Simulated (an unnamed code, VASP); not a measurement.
One calculation of KGe3Pb, two programs

INCAR

```
  ALGO = Normal
  EDIFF = 1E-6
  EDIFFG = -0.01
  ENCUT = 600
  GGA = PE
  IBRION = 2
  ISIF = 3
  ISMEAR = 0
  KPAR = 2
  LASPH = True
  LCHARG = False
  LREAL = False
  LWAVE = False
  NELM = 80
  NSW = 100
  PREC = Accurate
  SIGMA = 0.1
```

Contents of KPOINTS:

```
k-points
0
Gamma
  6 6 6
```

File POSCAR:

```
KGe3Pb
1.0
    6.7081881074      0.0000000000      0.0000000000
   -3.3540940537      5.8094613143      0.0000000000
    0.0000000000      0.0000000000      7.7417052923
K Ge Pb
2 6 2
Direct
    0.3333333333      0.6666666667      0.7500000000
    0.6666666667      0.3333333333      0.2500000000
    0.2080495090      0.4160990181      0.2500000000
    0.7919504910      0.2080495090      0.7500000000
    0.7919504910      0.5839009819      0.7500000000
    0.2080495090      0.7919504910      0.2500000000
    0.5839009819      0.7919504910      0.2500000000
    0.4160990181      0.2080495090      0.7500000000
    0.0000000000      0.0000000000      0.5000000000
    0.0000000000      0.0000000000      0.0000000000
```

Input for the unnamed code:

```yaml
crystal:
  lattice:
    - [6.7081881074, 0.0, 0.0]
    - [-3.3540940537, 5.8094613143, 0.0]
    - [0.0, 0.0, 7.7417052923]
  atoms:
    - { symbol: K, position: [0.3333333333, 0.6666666667, 0.75] }
    - { symbol: K, position: [0.6666666667, 0.3333333333, 0.25] }
    - { symbol: Ge, position: [0.208049509, 0.4160990181, 0.25] }
    - { symbol: Ge, position: [0.791950491, 0.208049509, 0.75] }
    - { symbol: Ge, position: [0.791950491, 0.5839009819, 0.75] }
    - { symbol: Ge, position: [0.208049509, 0.791950491, 0.25] }
    - { symbol: Ge, position: [0.5839009819, 0.791950491, 0.25] }
    - { symbol: Ge, position: [0.4160990181, 0.208049509, 0.75] }
    - { symbol: Pb, position: [0.0, 0.0, 0.5] }
    - { symbol: Pb, position: [0.0, 0.0, 0.0] }
basis:
  ecutwfc: 420
kpoints:
  mp_grid: { grid: [6, 6, 6] }
hamiltonian:
  xc: pbe
scf:
  occupations: { method: gaussian, width: 0.1 }
output:
  forces: true
  stress: true
  eigenvalues: true
relax:
  adjacent_minimum: "off"
  f_tol: 0.01
  max_steps: 80
  cell: { stress_tol: 0.05 }
```

Alike in both runs: task relaxation of cell and atoms; functional PBE; k mesh 6 × 6 × 6; occupations gaussian, width 0.1 eV; no spin polarisation.

```csv
,VASP,unnamed code
version,VASP 6.6.1,unnamed code
potentials or method,"VASP PAW PBE potentials, release 64 (K_sv, Ge_d, Pb_d)","scalar-relativistic, plane waves, PAW"
plane-wave cutoff (eV),600,420
valence electrons in the cell,130,130
```

The unnamed code gave:

```
gap on the k mesh at the Fermi level, each at its own relaxed structure (eV)  : none
relaxed volume (Å³/atom)                                                      : 30.16
relaxed length of the cell vector where the two differ most in proportion (Å) : 6.805
```

Task: What did VASP give for the same quantities?

Result: gap on the k mesh at the Fermi level, each at its own relaxed structure (eV): none; relaxed volume (Å³/atom): 30.22; relaxed length of the cell vector where the two differ most in proportion (Å): 6.816.

A gap of «none» marks a metal or a gap that the smearing closes.

Spin-orbit coupling is off throughout.

Run times:

- unnamed code: 197 s of wall time on 1 thread of an Arm Neoverse V1, started by `dft run input.yaml --threads 1 --pin off --max-ram 2560MiB --backend cpu --events-out ev --progress --plain --runs-dir out`.

Each time is that of a single run on a host shared with other jobs, which can slow it. The unnamed code's time covers its whole relaxation, of 5 steps. The unnamed code was a development build.
